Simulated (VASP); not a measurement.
# Ca26SbO27 (a cell with a defect) in VASP: a series of runs, part 2 of 2

VASP 6.6.1.

### 3 Electric field gradients, PBE

INCAR reads:

```
SYSTEM = Ca26SbO27
PREC = Accurate ; ENCUT = 520
EDIFF = 1E-8 ; ISMEAR = 1
SIGMA = 0.005 ; LREAL = Auto
LASPH = .True. ; NELM = 80
ALGO = Normal ; ISIF = 2
LWAVE = .False. ; LCHARG = .False.
GGA = PE ; LEFG = .True.
NELECT = 426.0 ; NBANDS = 246
LUSENCCL = .False.
```

KPOINTS reads:

```
regular mesh
0
Gamma
  2 2 2
  0 0 0
```

POSCAR reads:

```
Ca26SbO27
1.0
    0.0000000000      7.2195000000      7.2195000000
    7.2195000000      0.0000000000      7.2195000000
    7.2195000000      7.2195000000      0.0000000000
Sb Ca O
1 26 27
Direct
    0.0000000000      0.0000000000      0.0000000000
    0.0000000000      0.0000000000      0.3333333333
    0.0000000000      0.0000000000      0.6666666667
    0.0000000000      0.3333333333      0.0000000000
    0.0000000000      0.3333333333      0.3333333333
    0.0000000000      0.3333333333      0.6666666667
    0.0000000000      0.6666666667      0.0000000000
    0.0000000000      0.6666666667      0.3333333333
    0.0000000000      0.6666666667      0.6666666667
    0.3333333333      0.0000000000      0.0000000000
    0.3333333333      0.0000000000      0.3333333333
    0.3333333333      0.0000000000      0.6666666667
    0.3333333333      0.3333333333      0.0000000000
    0.3333333333      0.3333333333      0.3333333333
    0.3333333333      0.3333333333      0.6666666667
    0.3333333333      0.6666666667      0.0000000000
    0.3333333333      0.6666666667      0.3333333333
    0.3333333333      0.6666666667      0.6666666667
    0.6666666667      0.0000000000      0.0000000000
    0.6666666667      0.0000000000      0.3333333333
    0.6666666667      0.0000000000      0.6666666667
    0.6666666667      0.3333333333      0.0000000000
    0.6666666667      0.3333333333      0.3333333333
    0.6666666667      0.3333333333      0.6666666667
    0.6666666667      0.6666666667      0.0000000000
    0.6666666667      0.6666666667      0.3333333333
    0.6666666667      0.6666666667      0.6666666667
    0.1666666667      0.1666666667      0.1666666667
    0.1666666667      0.1666666667      0.5000000000
    0.1666666667      0.1666666667      0.8333333333
    0.1666666667      0.5000000000      0.1666666667
    0.1666666667      0.5000000000      0.5000000000
    0.1666666667      0.5000000000      0.8333333333
    0.1666666667      0.8333333333      0.1666666667
    0.1666666667      0.8333333333      0.5000000000
    0.1666666667      0.8333333333      0.8333333333
    0.5000000000      0.1666666667      0.1666666667
    0.5000000000      0.1666666667      0.5000000000
    0.5000000000      0.1666666667      0.8333333333
    0.5000000000      0.5000000000      0.1666666667
    0.5000000000      0.5000000000      0.5000000000
    0.5000000000      0.5000000000      0.8333333333
    0.5000000000      0.8333333333      0.1666666667
    0.5000000000      0.8333333333      0.5000000000
    0.5000000000      0.8333333333      0.8333333333
    0.8333333333      0.1666666667      0.1666666667
    0.8333333333      0.1666666667      0.5000000000
    0.8333333333      0.1666666667      0.8333333333
    0.8333333333      0.5000000000      0.1666666667
    0.8333333333      0.5000000000      0.5000000000
    0.8333333333      0.5000000000      0.8333333333
    0.8333333333      0.8333333333      0.1666666667
    0.8333333333      0.8333333333      0.5000000000
    0.8333333333      0.8333333333      0.8333333333
```

Potentials or basis: VASP PAW PBE potentials, release 64 (Sb, Ca_sv, O).

The run is started by

```
> cat potpaw_PBE.64/Sb/POTCAR potpaw_PBE.64/Ca_sv/POTCAR potpaw_PBE.64/O/POTCAR > POTCAR
> mpirun -np 1 vasp_std > vasp.out
```

OUTCAR:

```text
SYSTEM = Ca26SbO27
   PREC = Accurate
   ENCUT = 520
   EDIFF = 1E-8
   ISMEAR = 1
   LREAL = Auto
   LASPH = .True.
   NELM = 80
   ISIF = 2
   GGA = PE
   NELECT = 426.0

 ion  position               nearest neighbor table
   1  0.000  0.000  0.000-  30 2.41  34 2.41  36 2.41  46 2.41  48 2.41  52 2.41  10 3.40  12 3.40
                            16 3.40  19 3.40  20 3.40  22 3.40   2 3.40   3 3.40   4 3.40   6 3.40
   2  0.000  0.000  0.333-  34 2.41  46 2.41  35 2.41  28 2.41  47 2.41  53 2.41   1 3.40
   3  0.000  0.000  0.667-  36 2.41  48 2.41  29 2.41  47 2.41  35 2.41  54 2.41   1 3.40
   4  0.000  0.333  0.000-  30 2.41  46 2.41  33 2.41  28 2.41  49 2.41  51 2.41   1 3.40
   5  0.000  0.333  0.333-  28 2.41  47 2.41  49 2.41  29 2.41  31 2.41  50 2.41
   6  0.000  0.333  0.667-  29 2.41  30 2.41  48 2.41  51 2.41  50 2.41  32 2.41   1 3.40
   7  0.000  0.667  0.000-  36 2.41  52 2.41  31 2.41  49 2.41  33 2.41  54 2.41   1 3.40
[... 1150 lines left out ...]
 Electric field gradients after diagonalization (V/A^2)
 (convention: |V_zz| > |V_xx| > |V_yy|)
----------------------------------------------------------------------
 ion       V_xx      V_yy      V_zz     asymmetry (V_yy - V_xx)/ V_zz
----------------------------------------------------------------------
   1       0.000     0.000    -0.000       0.000
   2       3.600     1.293    -4.893       0.471
   3       3.600     1.293    -4.893       0.471
   4       3.600     1.293    -4.893       0.471
   5      -0.076    -0.076     0.152       0.003
   6       3.598     1.294    -4.892       0.471
[... 46 lines left out ...]
  53      -0.880    -0.879     1.759       0.000
  54      -0.878    -0.878     1.757       0.000
----------------------------------------------------------------------

           NMR quadrupolar parameters

 Cq : quadrupolar parameter    Cq=e*Q*V_zz/h
 eta: asymmetry parameters     (V_yy - V_xx)/ V_zz
 Q  : nuclear electric quadrupole moment in mb (millibarn)
----------------------------------------------------------------------
 ion       Cq(MHz)       eta       Q (mb)
----------------------------------------------------------------------
   1      -0.000       0.000       1.000
   2      -0.012       0.471       1.000
   3      -0.012       0.471       1.000
   4      -0.012       0.471       1.000
   5       0.000       0.003       1.000
   6      -0.012       0.471       1.000
[... 46 lines left out ...]
  53       0.004       0.000       1.000
  54       0.004       0.000       1.000
----------------------------------------------------------------------
```

stdout:

```text
Offloading initialized ...    1 GPUs detected
 POSCAR found type information on POSCAR SbCaO
 POSCAR found :  3 types and      54 ions
 scaLAPACK will be used selectively (only on CPU)
 LDA part: xc-table for (Slater+PW92), standard interpolation
 POSCAR, INCAR and KPOINTS ok, starting setup
 FFT: planning ... GRIDC
 FFT: planning ... GRID_SOFT
 FFT: planning ... GRID
 WAVECAR not read
 entering main loop
 the old and the new charge density differ
 old charge density:   427.00000 new  426.00000
    0.446E+01
ion   1

ion   2

ion   3

ion   4

ion   5

ion   6

ion   7

ion   8

ion   9

ion  10

ion  11

ion  12

ion  13

ion  14

ion  15

ion  16

ion  17

ion  18

ion  19

ion  20

ion  21

ion  22

ion  23

ion  24

ion  25

ion  26

ion  27

ion  28

ion  29

ion  30

ion  31

ion  32

ion  33

ion  34

ion  35

ion  36

ion  37

ion  38

ion  39

ion  40

ion  41

ion  42

ion  43

ion  44

ion  45

ion  46

ion  47

ion  48

ion  49

ion  50

ion  51

ion  52

ion  53

ion  54
```

It took 4.2 min on 1 × NVIDIA H100 80GB with 1 thread of AMD EPYC 7R13 (Zen 3), shared host; peak memory 1.9 GiB.

What came out:

- Free energy: -347.7231 eV
- Largest force: 0.477 eV/Å
- Largest electric field gradient by atom: Sb +0.0; Ca -4.9, +0.2, +8.5 (each value once); O +1.8, +44.2, +2.7, -0.0 (each value once) V/Å²

Forces in eV/Å, atoms in the order of the input:
```
Sb   0.000  0.000  0.000
Ca   0.337  0.337  0.000
Ca  -0.337 -0.337  0.000
Ca   0.337  0.000  0.337
Ca  -0.007  0.007  0.007
Ca   0.000 -0.337  0.337
Ca  -0.337  0.000 -0.337
Ca   0.000  0.337 -0.337
Ca   0.007 -0.007 -0.007
Ca   0.000  0.337  0.337
Ca   0.007 -0.007  0.007
Ca  -0.337  0.000  0.337
Ca   0.007  0.007 -0.007
Ca  -0.007 -0.007 -0.007
Ca   0.000  0.000  0.332
Ca  -0.337  0.337  0.000
Ca   0.000  0.332  0.000
Ca  -0.332  0.000  0.000
Ca   0.000 -0.337 -0.337
Ca   0.337  0.000 -0.337
Ca  -0.007  0.007 -0.007
Ca   0.337 -0.337  0.000
Ca   0.332  0.000  0.000
Ca   0.000 -0.332  0.000
Ca  -0.007 -0.007  0.007
Ca   0.000  0.000 -0.332
Ca   0.007  0.007  0.007
O   -0.129 -0.129 -0.129
O    0.129  0.129 -0.129
O    0.000  0.000 -0.469
O    0.129 -0.129  0.129
O    0.000 -0.035 -0.035
O    0.035  0.000 -0.035
O    0.000 -0.469  0.000
O    0.035 -0.035  0.000
O    0.469  0.000  0.000
O   -0.129  0.129  0.129
O   -0.035  0.000 -0.035
O    0.000  0.035 -0.035
O   -0.035 -0.035  0.000
O    0.000  0.000  0.000
O    0.035  0.035  0.000
O    0.000 -0.035  0.035
O    0.035  0.000  0.035
O    0.129 -0.129 -0.129
O   -0.469  0.000  0.000
O   -0.035  0.035  0.000
O    0.000  0.469  0.000
O   -0.035  0.000  0.035
O    0.000  0.035  0.035
O   -0.129  0.129 -0.129
O    0.000  0.000  0.469
O   -0.129 -0.129  0.129
O    0.129  0.129  0.129
```

Levels at points of the mesh, in eV from the Fermi level:
```tsv
k point	band 211	band 212	band 213	band 214	band 215	band 216
(0.00, 0.00, 0.00)	-0.61	-0.61	-0.29	3.41	3.41	3.41
(0.50, 0.00, 0.00)	-0.90	-0.90	-0.10	3.26	3.39	3.39
(0.50, 0.50, 0.00)	-0.75	-0.75	-0.16	3.08	3.40	3.42
```

Electric field gradients, principal values (V/Å²):
| atom | least | middle | greatest (by size) |
| --- | --- | --- | --- |
| 1 Sb | 0.000 | 0.000 | 0.000 |
| 2 Ca | 1.293 | 3.600 | -4.893 |
| 3 Ca | 1.293 | 3.600 | -4.893 |
| 4 Ca | 1.293 | 3.600 | -4.893 |
| 5 Ca | -0.076 | -0.076 | 0.152 |
| 6 Ca | 1.294 | 3.598 | -4.892 |
| 7 Ca | 1.293 | 3.600 | -4.893 |
| 8 Ca | 1.294 | 3.598 | -4.892 |
| 9 Ca | -0.076 | -0.076 | 0.152 |
| 10 Ca | 1.293 | 3.600 | -4.893 |
| 11 Ca | -0.076 | -0.076 | 0.152 |
| 12 Ca | 1.294 | 3.598 | -4.892 |
| 13 Ca | -0.076 | -0.076 | 0.152 |
| 14 Ca | -0.075 | -0.075 | 0.151 |
| 15 Ca | -4.258 | -4.259 | 8.517 |
| 16 Ca | 1.294 | 3.598 | -4.892 |
| 17 Ca | -4.258 | -4.259 | 8.517 |
| 18 Ca | -4.258 | -4.259 | 8.517 |
| 19 Ca | 1.293 | 3.600 | -4.893 |
| 20 Ca | 1.294 | 3.598 | -4.892 |
| 21 Ca | -0.076 | -0.076 | 0.152 |
| 22 Ca | 1.294 | 3.598 | -4.892 |
| 23 Ca | -4.258 | -4.259 | 8.517 |
| 24 Ca | -4.258 | -4.259 | 8.517 |
| 25 Ca | -0.076 | -0.076 | 0.152 |
| 26 Ca | -4.258 | -4.259 | 8.517 |
| 27 Ca | -0.075 | -0.075 | 0.151 |
| 28 O | -0.878 | -0.878 | 1.757 |
| 29 O | -0.879 | -0.880 | 1.759 |
| 30 O | -22.106 | -22.107 | 44.214 |
| 31 O | -0.879 | -0.880 | 1.759 |
| 32 O | -0.768 | -1.963 | 2.731 |
| 33 O | -0.767 | -1.961 | 2.729 |
| 34 O | -22.106 | -22.107 | 44.214 |
| 35 O | -0.767 | -1.961 | 2.729 |
| 36 O | -22.106 | -22.107 | 44.214 |
| 37 O | -0.879 | -0.880 | 1.759 |
| 38 O | -0.768 | -1.963 | 2.731 |
| 39 O | -0.767 | -1.961 | 2.729 |
| 40 O | -0.768 | -1.963 | 2.731 |
| 41 O | 0.002 | 0.002 | -0.003 |
| 42 O | -0.768 | -1.963 | 2.731 |
| 43 O | -0.767 | -1.961 | 2.729 |
| 44 O | -0.768 | -1.963 | 2.731 |
| 45 O | -0.879 | -0.880 | 1.759 |
| 46 O | -22.106 | -22.107 | 44.214 |
| 47 O | -0.767 | -1.961 | 2.729 |
| 48 O | -22.106 | -22.107 | 44.214 |
| 49 O | -0.767 | -1.961 | 2.729 |
| 50 O | -0.768 | -1.963 | 2.731 |
| 51 O | -0.879 | -0.880 | 1.759 |
| 52 O | -22.106 | -22.107 | 44.214 |
| 53 O | -0.879 | -0.880 | 1.759 |
| 54 O | -0.878 | -0.878 | 1.757 |

Caveat: the cell carries a net charge on a neutralising background, which shifts energy and pressure; the cell is charged against a uniform background, so pressure and absolute levels hang on convention; without QUAD_EFG the Cq values of the log hold for a quadrupole moment of 1 mb, not for the nuclei; spin-orbit coupling is left out, which moves the levels of the heavy elements.
